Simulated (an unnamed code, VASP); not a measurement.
C in VASP and in the unnamed code

INCAR

```
SYSTEM = C
PREC = Accurate
ENCUT = 520
EDIFF = 1E-6
ISMEAR = 0
SIGMA = 0.03
LREAL = .FALSE.
LASPH = .TRUE.
NELM = 60
ALGO = Normal
ISIF = 2
LWAVE = .FALSE.
LCHARG = .FALSE.
GGA = PE
IVDW = 12
NBANDS = 11
```

KPOINTS

```
regular mesh
0
G
  16 16 16
  0 0 0
```

The input POSCAR:

```
C
1.0
    0.0000000000      2.1895892675      3.4862287771
    1.2648346047      0.0000000000      3.4862287771
    1.2648346047      2.1895892675      0.0000000000
C
2
Direct
    0.1842684003      0.8157315997      0.1842684003
    0.8157315997      0.1842684003      0.8157315997
```

Input for the unnamed code:

```yaml
crystal:
  lattice:
    - [0.0, 2.1895892675, 3.4862287771]
    - [1.2648346047, 0.0, 3.4862287771]
    - [1.2648346047, 2.1895892675, 0.0]
  atoms:
    - { symbol: C, position: [0.1842684003, 0.8157315997, 0.1842684003] }
    - { symbol: C, position: [0.8157315997, 0.1842684003, 0.8157315997] }
basis:
  ecutwfc: 520.0
kpoints:
  mp_grid: { grid: [16, 16, 16] }
hamiltonian:
  xc: pbe
  pseudopotentials: { kind: paw, paw: { folder: soft_1 } }
  dispersion: d3bj
scf:
  occupations: { method: gaussian, width: 0.03 }
output:
  forces: true
  stress: true
  eigenvalues: true
```

Alike in both runs: task single point; functional PBE; dispersion D3(BJ); k mesh 16 × 16 × 16; occupations gaussian, width 0.03 eV; no spin polarisation.

```csv
,VASP,unnamed code
version,VASP 6.6.1,unnamed code
potentials or method,"VASP PAW PBE potentials, release 64 (C)","scalar-relativistic, plane waves, PAW"
plane-wave cutoff (eV),520,520
valence electrons in the cell,8,8
```

|  | VASP | unnamed code | unnamed code less VASP |
| --- | --- | --- | --- |
| gap on the k mesh at the Fermi level (eV) | 0.02 | 0.02 | +0.001 |
| least direct gap on the mesh (eV) | 0.02 | 0.02 | +0.001 |
| pressure (GPa) | -11.7 | -12.0 | -0.27 |
| traceless stress, the component that is largest in VASP (GPa) | -11.29 | -11.18 | +0.103 |
| rms of the force components (eV/Å) | 3.223 | 3.212 | -0.0109 |

Atom by atom the forces differ by 0.011 eV/Å (rms over components).

Time and hardware:

- unnamed code: 3 s of wall time on 1 thread of an AMD EPYC 9R45 (Zen 5), started by `dft run input.yaml --threads 1 --pin off --max-ram 2048MiB --backend cpu --events-out ev --progress --plain --runs-dir out`.

Each run was timed once on a shared host, so it is rough. A time includes anything else that the run computed. The unnamed code was a development build.
